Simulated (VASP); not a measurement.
# P2C3 (P-3m1) in VASP: a series of runs, part 2 of 2

VASP 6.6.1. The steps go on from the part before.

**3. Single point, PBE**

This run uses another cell than the first one, of 15.26 Å³/atom.

The input, INCAR:

```
SYSTEM = P2C3
PREC = Accurate
ENCUT = 600
EDIFF = 1E-6
ISMEAR = 0
SIGMA = 0.1
LREAL = .FALSE.
LASPH = .TRUE.
NELM = 120
ALGO = Normal
ISIF = 2
LWAVE = .FALSE.
LCHARG = .FALSE.
GGA = PE
NBANDS = 19
GGA_COMPAT = .FALSE.
```

The input, KPOINTS:

```
Automatic mesh
0
G
  6 6 4
  0 0 0
```

The input, POSCAR:

```
P2C3
1.0
    4.1031080600      0.0000000000      0.0000000000
   -2.0515540300      3.5533958100      0.0000000000
    0.0000000000      0.0000000000      5.2325087700
P C
2 3
Direct
    0.3333333300      0.6666666700      0.1991098700
    0.6666666700      0.3333333300      0.8008901300
    0.3333333300      0.6666666700      0.6736396600
    0.6666666700      0.3333333300      0.3263603400
    0.0000000000      0.0000000000      0.0000000000
```

Potentials or basis: VASP PAW PBE potentials, release 64 (P, C).

Launch:

```
> cat potpaw_PBE.64/P/POTCAR potpaw_PBE.64/C/POTCAR > POTCAR
> mpirun -np 1 vasp_std > vasp.out
```

OUTCAR:

```text
SYSTEM = P2C3
   PREC = Accurate
   ENCUT = 600
   EDIFF = 1E-6
   ISMEAR = 0
   LREAL = .FALSE.
   LASPH = .TRUE.
   NELM = 120
   ISIF = 2
   GGA = PE

 ion  position               nearest neighbor table
   1  0.333  0.667  0.199-   4 2.46   4 2.46   4 2.46   3 2.48
   2  0.667  0.333  0.801-   3 2.46   3 2.46   3 2.46   4 2.48
   3  0.333  0.667  0.674-   2 2.46   2 2.46   2 2.46   1 2.48
   4  0.667  0.333  0.326-   1 2.46   1 2.46   1 2.46   2 2.48
   5  0.000  0.000  0.000-

  LATTYP: Found a hexagonal cell.
 ALAT       =     4.1031080600
 C/A-ratio  =     1.2752549271

  Lattice vectors:

 A1 = (   4.1031080600,   0.0000000000,   0.0000000000)
 A2 = (  -2.0515540300,   3.5533958100,   0.0000000000)
 A3 = (   0.0000000000,   0.0000000000,   5.2325087700)

Analysis of symmetry for initial positions (statically):
=====================================================================
 Subroutine PRICEL returns:
 Original cell was already a primitive cell.

 Routine SETGRP: Setting up the symmetry group for a
 hexagonal supercell.

 Subroutine GETGRP returns: Found 12 space group operations
 (whereof 12 operations were pure point group operations)
 out of a pool of 24 trial point group operations.

The static configuration has the point symmetry D_3d.

Analysis of symmetry for dynamics (positions and initial velocities):
=====================================================================
 Subroutine PRICEL returns:
 Original cell was already a primitive cell.

 Routine SETGRP: Setting up the symmetry group for a
 hexagonal supercell.

 Subroutine GETGRP returns: Found 12 space group operations
 (whereof 12 operations were pure point group operations)
 out of a pool of 24 trial point group operations.

The dynamic configuration has the point symmetry D_3d.

 Subroutine INISYM returns: Found 12 space group operations
 (whereof 12 operations are pure point group operations),
 and found     1 'primitive' translations

----------------------------------------------------------------------------------------

                                     Primitive cell

  volume of cell :      76.2898

  direct lattice vectors                    reciprocal lattice vectors
     4.103108060  0.000000000  0.000000000     0.243717686  0.140710472  0.000000000
    -2.051554030  3.553395810  0.000000000     0.000000000  0.281420943  0.000000000
     0.000000000  0.000000000  5.232508770     0.000000000  0.000000000  0.191112914

  length of vectors
     4.103108060  4.103108056  5.232508770     0.281420943  0.281420943  0.191112914

  position of ions in fractional coordinates (direct lattice)
     0.333333330  0.666666670  0.199109870
     0.666666670  0.333333330  0.800890130
     0.333333330  0.666666670  0.673639660
     0.666666670  0.333333330  0.326360340
     0.000000000  0.000000000  0.000000000

  ion indices of the primitive-cell ions
   primitive index   ion index
                 1           1
                 2           2
                 3           3
                 4           4
                 5           5
[... 21 lines left out ...]

 Subroutine IBZKPT returns following result:
 ===========================================

 Found     24 irreducible k-points:

 Following reciprocal coordinates:
            Coordinates               Weight
  0.000000  0.000000  0.000000      1.000000
  0.166667  0.000000  0.000000      6.000000
  0.333333  0.000000  0.000000      6.000000
  0.500000  0.000000  0.000000      3.000000
  0.166667  0.166667  0.000000      6.000000
  0.333333  0.166667  0.000000     12.000000
[... 16 lines left out ...]
  0.333333  0.166667  0.500000     12.000000
  0.333333  0.333333  0.500000      2.000000
   k-points           NKPTS =     24   k-points in BZ     NKDIM =     24   number of bands    NBANDS=     19
   number of dos      NEDOS =    301   number of ions     NIONS =      5
   total plane-waves  NPLWV =  54432
   dimension x,y,z NGX =    36 NGY =   36 NGZ =   42
   dimension x,y,z NGXF=    72 NGYF=   72 NGZF=   84
   ions per type =               2   3
   NGX,Y,Z   is equivalent  to a cutoff of  14.59, 14.59, 13.34 a.u.
   NGXF,Y,Z  is equivalent  to a cutoff of  29.17, 29.17, 26.69 a.u.
 SYSTEM =  P2C3
   PREC   = accura    normal or accurate (medium, high low for compatibility)
   ISTART =      0    job   : 0-new  1-cont  2-samecut
   ICHARG =      2    charge: 1-file 2-atom 10-const
   ISPIN  =      1    spin polarized calculation?
   LNONCOLLINEAR =      F non collinear calculations
   LSORBIT =      F    spin-orbit coupling
   LASPH  =      T    aspherical Exc in radial PAW
   ENCUT  =  600.0 eV  44.10 Ry    6.64 a.u.   8.19  8.19 10.45*2*pi/ulx,y,z
   NELM   =    120;   NELMIN=  2; NELMDL= -5     # of ELM steps
   EDIFF  = 0.1E-05   stopping-criterion for ELM
   LREAL  =      F    real-space projection
   EDIFFG = 0.1E-04   stopping-criterion for IOM
   NSW    =      0    number of steps for IOM
   IBRION =     -1    ionic relax: 0-MD 1-quasi-New 2-CG
   NFREE  =      0    steps in history (QN), initial steepest desc. (CG)
   ISIF   =      2    stress and relaxation
   ISYM   =      2    0-nonsym 1-usesym 2-fastsym
   POTIM  = 0.5000    time-step for ionic-motion
   TEBEG  =    0.0;   TEEND  =   0.0 temperature during run
   PSTRESS=    0.0 pullay stress
   NELECT =      22.0000    total number of electrons
   NUPDOWN=      -1.0000    fix difference up-down
   EMIN   =  10.00;   EMAX   =-10.00  energy-range for DOS
   EFERMI =   0.00;   METHOD = LEGACY
   ISMEAR =     0;   SIGMA  =   0.10  broadening in eV -4-tet -1-fermi 0-gaus
   EFERMI_NEDOS =   21; number of points for ismear=-14 and -15
   IALGO  =     38    algorithm
   IMIX   =      4    mixing-type and parameters
     AMIX     =   0.40;   BMIX     =  1.00
     AMIX_MAG =   1.60;   BMIX_MAG =  1.00
  volume/ion in A,a.u.               =      15.26       102.97
  Fermi-wavevector in a.u.,A,eV,Ry     =   1.081584  2.043897 15.916419  1.169824
  Thomas-Fermi vector in A             =   2.217604
   LORBIT       =      0    0 simple, 1 ext, 2 COOP (PROOUT), +10 PAW based schemes
   GGA     = PE    functional components
   LHFCALC =     F    Hartree Fock is set to
   AEXX    =    0.0000 exact exchange contribution
   IVDW    =     0    specifies the selected vdW correction
   LEPSILON=     F    determine dielectric tensor
   LRPA    =     F    only Hartree local field effects (RPA)
 non-spin polarized calculation
 Gauss-broadening in eV      SIGMA  =   0.10
  energy-cutoff  :      600.00
  volume of cell :       76.29
 maximum number of plane-waves:      2578
 NGX is ok and might be reduce to    36

 number of electron      22.0000000 magnetization

 Free energy of the ion-electron system (eV)
  ---------------------------------------------------
  ext. energy  EPLUGINS =         0.00000000
  ---------------------------------------------------
  free energy    TOTEN  =       -23.20948153 eV

  energy without entropy =      -23.19277462  energy(sigma->0) =      -23.20112808

 E-fermi :   3.6911     XC(G=0):  -9.9520

 val. band max:        3.6776534996   @ k =   0.3333   0.0000   0.0000
 cond. band min:       3.7265627952   @ k =   0.3333   0.3333   0.2500
 fundamental gap:      0.0489092956
 Fermi energy:         3.6910569713

 k-point     1 :       0.0000    0.0000    0.0000
  band No.  band energies     occupation
      1      -9.9751      2.00000
      2      -6.1967      2.00000
      3      -4.9997      2.00000
      4      -2.9106      2.00000
      5      -0.7421      2.00000
      6       0.8063      2.00000
[... 505 lines left out ...]
      6      -0.7464      2.00000
[... 11 lines left out ...]
     18       8.3566      0.00000
     19       8.3566      0.00000

------------------------ aborting loop because EDIFF is reached ----------------------------------------

  FORCE on cell =-STRESS in cart. coord.  units (eV):
  Direction    XX          YY          ZZ          XY          YZ          ZX
  --------------------------------------------------------------------------------------
  -------------------------------------------------------------------------------------
  Total      -13.2814005    -13.2814005    -10.7750303     -0.0000000     -0.0000000      0.0000000
  in kB     -278.9253273   -278.9253266   -226.2885495     -0.0000000     -0.0000000      0.0000000
  external PRESSURE =    -261.3797345 kB  Pullay stress =       0.0000000 kB

 VOLUME and BASIS-vectors are now :
 -----------------------------------------------------------------------------
  energy-cutoff  :      600.00
  volume of cell :       76.29
      direct lattice vectors                 reciprocal lattice vectors
     4.103108060  0.000000000  0.000000000     0.243717686  0.140710472  0.000000000
    -2.051554030  3.553395810  0.000000000     0.000000000  0.281420943  0.000000000
     0.000000000  0.000000000  5.232508770     0.000000000  0.000000000  0.191112914

 POSITION                                       TOTAL-FORCE (eV/Angst)
 -----------------------------------------------------------------------------------
     -0.00000      2.36893      1.04184         0.000000     -0.000000      1.743446
      2.05155      1.18447      4.19066         0.000000      0.000000     -1.743446
     -0.00000      2.36893      3.52483         0.000000     -0.000000     -0.072768
      2.05155      1.18447      1.70768        -0.000000      0.000000      0.072768
      0.00000      0.00000      0.00000        -0.000000      0.000000      0.000000
 -----------------------------------------------------------------------------------
    total drift:                                0.000000     -0.000000     -0.000000

  FREE ENERGIE OF THE ION-ELECTRON SYSTEM (eV)
  ---------------------------------------------------
  free  energy   TOTEN  =       -23.2094815306 eV

  energy  without entropy=      -23.1927746222  energy(sigma->0) =      -23.20112808
```

OSZICAR:

```text
N       E                     dE             d eps       ncg     rms          rms(c)
DAV:   1     0.576511477208E+02    0.57651E+02   -0.10607E+04   912   0.114E+03
DAV:   2    -0.188877839300E+02   -0.76539E+02   -0.73901E+02  1237   0.165E+02
DAV:   3    -0.234260403688E+02   -0.45383E+01   -0.44236E+01  1133   0.363E+01
DAV:   4    -0.235225855282E+02   -0.96545E-01   -0.95979E-01  1373   0.549E+00
DAV:   5    -0.235237695055E+02   -0.11840E-02   -0.11826E-02  1227   0.574E-01    0.480E+00
DAV:   6    -0.232383244628E+02    0.28545E+00   -0.17395E+00  1151   0.541E+00    0.258E+00
DAV:   7    -0.232109636871E+02    0.27361E-01   -0.27813E-01  1209   0.265E+00    0.160E+00
DAV:   8    -0.232118177905E+02   -0.85410E-03   -0.84074E-02  1348   0.127E+00    0.781E-01
DAV:   9    -0.232091977895E+02    0.26200E-02   -0.29527E-02  1320   0.778E-01    0.179E-01
DAV:  10    -0.232093471137E+02   -0.14932E-03   -0.33179E-03  1085   0.301E-01    0.960E-02
DAV:  11    -0.232094644800E+02   -0.11737E-03   -0.65510E-04  1080   0.135E-01    0.269E-02
DAV:  12    -0.232094690451E+02   -0.45651E-05   -0.65462E-05  1251   0.375E-02    0.153E-02
DAV:  13    -0.232094813445E+02   -0.12299E-04   -0.33297E-05  1103   0.275E-02    0.851E-03
DAV:  14    -0.232094815306E+02   -0.18617E-06   -0.10701E-06   781   0.540E-03
   1 F= -.23209482E+02 E0= -.23201128E+02  d E =-.167069E-01
```

It took 36 s on 1 thread of Intel Xeon 8259CL, shared host; peak memory 0.23 GiB.

What came out:

- Free energy: -23.2095 eV
- Pressure: -26.1 GPa
- Largest force: 1.743 eV/Å
- Band gap on the k mesh: zero (bands 11 and 12 overlap by 2.26 eV)

Forces on the atoms (eV/Å):
```
P    0.000  0.000  1.743
P    0.000  0.000 -1.743
C    0.000  0.000 -0.073
C    0.000  0.000  0.073
C    0.000  0.000  0.000
```

Stress tensor (GPa, compression positive):
```
-27.89   0.00   0.00
  0.00 -27.89   0.00
  0.00   0.00 -22.63
```

Caveat: the stress differs along the axes, from -28 to -23 GPa; forces of over 1 eV/Å act on the atoms, so gaps and moduli don't describe the material at rest.

**4. Relaxation of cell and atoms, PBE**

This run uses another cell than the first one, of 15.26 Å³/atom.

The input, INCAR:

```
SYSTEM = P2C3
ALGO     = Normal         ! electronic algorithm
EDIFF    = 1E-7           ! SCF threshold, eV
EDIFFG   = -0.04          ! ionic threshold
ENCUT    = 600            ! plane-wave cutoff, eV
GGA      = PE             ! functional
GGA_COMPAT= .FALSE.      
IBRION   = 2              ! ionic algorithm
ISIF     = 3              ! what is computed and relaxed
ISMEAR   = 0              ! smearing method
LASPH    = .TRUE.         ! aspherical terms in the spheres
LCHARG   = .FALSE.        ! write CHGCAR
LREAL    = .FALSE.        ! projectors in reciprocal space
LWAVE    = .FALSE.        ! write WAVECAR
NELM     = 120            ! most SCF steps
NELMIN   = 4            
NSW      = 90             ! ionic steps
PREC     = Accurate       ! precision mode
SIGMA    = 0.1            ! smearing width, eV
```

The input, KPOINTS:

```
k-points
0
G
  6 6 4
  0 0 0
```

POSCAR is that of step 3.

Launch:

```
> cat potpaw_PBE.64/P/POTCAR potpaw_PBE.64/C/POTCAR > POTCAR
> mpirun -np 1 vasp_std > vasp.out
```

It took 13 min on 1 thread of Intel Xeon 8259CL, shared host; peak memory 0.25 GiB.

Results (log left out):

```
Free energy                           : -31.2561 eV
Relaxed volume                        : 9.47 Å³/atom
Relaxed cell                          : a = 2.887 Å, b = 2.887 Å, c = 6.560 Å, α = 90.00°, β = 90.00°, γ = 120.00°
Space group after relaxing (to 0.1 Å) : P-3m1 (No. 164)
Energy gained by relaxing             : 1609.3 meV/atom
Ionic steps                           : 37
Pressure after relaxing               : 0.0 GPa
Largest force after relaxing          : 0.012 eV/Å
Band gap on the k mesh                : zero (bands 11 and 12 overlap by 1.79 eV)
```

Forces on the atoms (eV/Å):
```
P    0.000  0.000 -0.004
P    0.000  0.000  0.004
C    0.000  0.000 -0.012
C    0.000  0.000  0.012
C    0.000  0.000  0.000
```

Stress tensor (GPa, compression positive):
```
 0.08  0.00  0.00
 0.00  0.08  0.00
 0.00  0.00 -0.04
```

Step by step:
```tsv
step	energy change (eV)	largest force (eV/Å)	pressure (GPa)	volume (Å³)
1	0.0000	1.7435	-26.14	76.29
2	-4.0367	2.4670	-14.18	51.96
3	-4.4534	2.1820	2.41	45.79
4	-4.4543	2.1435	4.78	45.20
5	-4.9354	0.7170	10.35	44.43
6	-4.9522	0.6328	12.18	44.28
7	-5.3868	0.6239	-3.41	47.87
8	-5.4615	0.4645	-9.18	49.85
9	-5.7620	1.0622	-6.83	49.05
10	-5.8526	1.2172	-4.77	48.49
11	-6.0942	2.7199	-0.06	47.12
12	-4.9608	4.0377	26.65	43.49
13	-6.0570	3.2753	2.09	46.68
14	-6.2041	3.4842	2.39	46.53
15	-6.1227	3.2708	9.88	45.84
16	-6.2753	3.4101	4.71	46.30
17	-6.4278	3.1952	3.57	46.46
18	-6.8265	2.6423	0.52	46.94
19	-7.3843	1.7327	-3.59	47.90
20	-7.8699	0.7368	-6.28	49.84
21	-7.9302	0.5223	-6.37	50.53
22	-7.9591	0.3263	-5.79	51.34
23	-8.0032	0.2767	0.05	49.67
24	-8.0034	0.2923	0.51	49.55
25	-8.0175	0.2113	0.10	49.33
26	-8.0233	0.2131	-0.25	49.10
27	-8.0313	0.1816	-1.05	48.65
28	-7.9760	0.6370	-2.03	47.69
29	-8.0318	0.1875	-1.09	48.57
30	-8.0320	0.1741	-1.20	48.48
31	-8.0360	0.1464	0.46	47.78
32	-8.0360	0.1481	0.35	47.83
33	-8.0399	0.1470	-0.09	47.79
34	-8.0423	0.1805	-0.77	47.73
35	-8.0446	0.1167	-0.33	47.57
36	-8.0463	0.0288	0.50	47.27
37	-8.0466	0.0121	0.04	47.34
```

Final structure:
```cif
data_structure
_symmetry_space_group_name_H-M 'P 1'
_symmetry_Int_Tables_number 1
_cell_length_a 2.8869
_cell_length_b 2.8869
_cell_length_c 6.5596
_cell_angle_alpha 90.000
_cell_angle_beta 90.000
_cell_angle_gamma 120.000
_cell_volume 47.34
loop_
_atom_site_label
_atom_site_type_symbol
_atom_site_fract_x
_atom_site_fract_y
_atom_site_fract_z
_atom_site_occupancy
P1 P 0.33333 0.66667 0.21492 1
P2 P 0.66667 0.33333 0.78508 1
C1 C 0.33333 0.66667 0.67519 1
C2 C 0.66667 0.33333 0.32481 1
C3 C 0.00000 0.00000 0.00000 1
```

Levels at points of the mesh, in eV from the Fermi level:
```
           k point  band 8  band 9  band 10  band 11  band 12  band 13  band 14  band 15
(0.00, 0.00, 0.00)   -1.80   -1.80    -0.04    -0.04     2.20     4.59     4.59     5.15
(0.50, 0.00, 0.00)   -4.14   -2.60    -1.80    -0.73    -0.44    -0.32     3.70     3.79
(0.00, 0.00, 0.50)   -1.90   -0.53    -0.14    -0.03    -0.03     4.44     4.44     5.20
(0.50, 0.00, 0.50)   -4.45   -3.70    -3.54    -0.09    -0.08     0.55     3.62     4.91
```

Caveat: the volume moved by over 15 % at a fixed basis, so the end points are rough.

**5. Single point, PBE, collinear spin**

The input, INCAR:

```
ALGO = Normal
EDIFF = 1E-6
ENCUT = 600
GGA = PE
GGA_COMPAT = F
ISIF = 2
ISMEAR = 0
ISPIN = 2
LASPH = T
LCHARG = F
LORBIT = 11
LREAL = F
LWAVE = F
MAGMOM = 0 0 1 1 1
NBANDS = 23
NELM = 200
PREC = Accurate
SIGMA = 0.1
```

The input, KPOINTS:

```
k-points
0
Gamma
  6 6 4
```

The input, POSCAR:

```
P2C3
1.0
    2.8889925581      0.0000000000      0.0000000000
   -1.4444962791      2.5019409467      0.0000000000
    0.0000000000      0.0000000000      6.5772733277
P C
2 3
Direct
    0.3333333333      0.6666666667      0.2146545627
    0.6666666667      0.3333333333      0.7853454373
    0.3333333333      0.6666666667      0.6756924169
    0.6666666667      0.3333333333      0.3243075831
    0.0000000000      0.0000000000      0.0000000000
```

Launch:

```
> cat potpaw_PBE.64/P/POTCAR potpaw_PBE.64/C/POTCAR > POTCAR
> mpirun -np 1 vasp_std > vasp.out
```

Wall time 44 s (1 thread of Intel Xeon 8259CL, shared host); peak memory 0.21 GiB.

It converged, with:

```
Free energy                                           : -31.2472 eV
Pressure                                              : -0.4 GPa
Largest force                                         : 0.051 eV/Å
Net moment                                            : 0.20 μB per cell
Site moments                                          : P +0.00; C +0.01, +0.08 (each value once) μB
Valence electrons inside the program's atomic spheres : P 2.39; C 2.43, 2.25 (each value once)
```

Forces in eV/Å, atoms in the order of the input:
```
P    0.000  0.000  0.051
P    0.000  0.000 -0.051
C    0.000  0.000  0.011
C    0.000  0.000 -0.011
C    0.000  0.000  0.000
```

Stress tensor (GPa, compression positive):
```
-0.62  0.00  0.00
 0.00 -0.62  0.00
 0.00  0.00  0.13
```

Levels at points of the mesh, in eV from the Fermi level:
Spin up:
| k point | band 9 | band 10 | band 11 | band 12 | band 13 | band 14 |
| --- | --- | --- | --- | --- | --- | --- |
| (0.00, 0.00, 0.00) | -1.80 | -0.13 | -0.13 | 2.15 | 4.57 | 4.57 |
| (0.50, 0.00, 0.00) | -2.64 | -1.83 | -0.74 | -0.46 | -0.40 | 3.69 |
| (0.00, 0.00, 0.50) | -0.56 | -0.21 | -0.12 | -0.12 | 4.43 | 4.43 |
| (0.50, 0.00, 0.50) | -3.69 | -3.55 | -0.17 | -0.09 | 0.53 | 3.59 |
Spin down:
```tsv
k point	band 7	band 8	band 9	band 10	band 11	band 12	band 13	band 14	band 15	band 16
(0.00, 0.00, 0.00)	-2.11	-1.78	-1.78	0.06	0.06	2.20	4.60	4.60	5.14	5.28
(0.50, 0.00, 0.00)	-5.07	-4.12	-2.57	-1.80	-0.69	-0.42	-0.24	3.72	3.80	8.06
(0.00, 0.00, 0.50)	-1.89	-1.89	-0.50	-0.15	0.07	0.07	4.46	4.46	5.19	5.83
(0.50, 0.00, 0.50)	-4.87	-4.42	-3.67	-3.49	-0.06	0.00	0.56	3.64	4.90	7.36
```

Caveat: the k points lie up to 0.42 Å⁻¹ apart.

**6. Summary**

| task | spin | cell | gap on the mesh (eV) | pressure (GPa) | largest force (eV/Å) |
| --- | --- | --- | --- | --- | --- |
| single point | off | a = 2.889, b = 2.889, c = 6.577 Å, angles 90.0, 90.0, 120.0°, 5 atoms, atomic positions A | none | -0.4 | 0.02 |
| single point | off | a = 4.103, b = 4.103, c = 5.233 Å, angles 90.0, 90.0, 120.0°, 5 atoms, atomic positions B | none | -26.1 | 1.74 |
| relaxation of cell and atoms | off | relaxed from a = 4.103, b = 4.103, c = 5.233 Å, angles 90.0, 90.0, 120.0°, 5 atoms, atomic positions B | none | 0.0 | 0.01 |
| single point | collinear | a = 2.889, b = 2.889, c = 6.577 Å, angles 90.0, 90.0, 120.0°, 5 atoms, atomic positions A | none | -0.4 | 0.05 |

Alike in all rows: level PBE; potentials or basis VASP PAW PBE potentials, release 64 (P, C); k mesh 6 × 6 × 4; cutoff (eV) 600; smearing gaussian 0.1 eV.

Caveats: some runs use coarse meshes; the stress differs along the axes, from -28 to -23 GPa (at least some runs); forces of over 1 eV/Å act on the atoms, so gaps and moduli don't describe the material at rest (at least some runs); the volume moved by over 15 % at a fixed basis, so the end points are rough (at least some runs).

Absolute energies hang on the potentials; compare differences alone.

The gap in the log of VASP goes by the Fermi energy; the results here count the filled bands.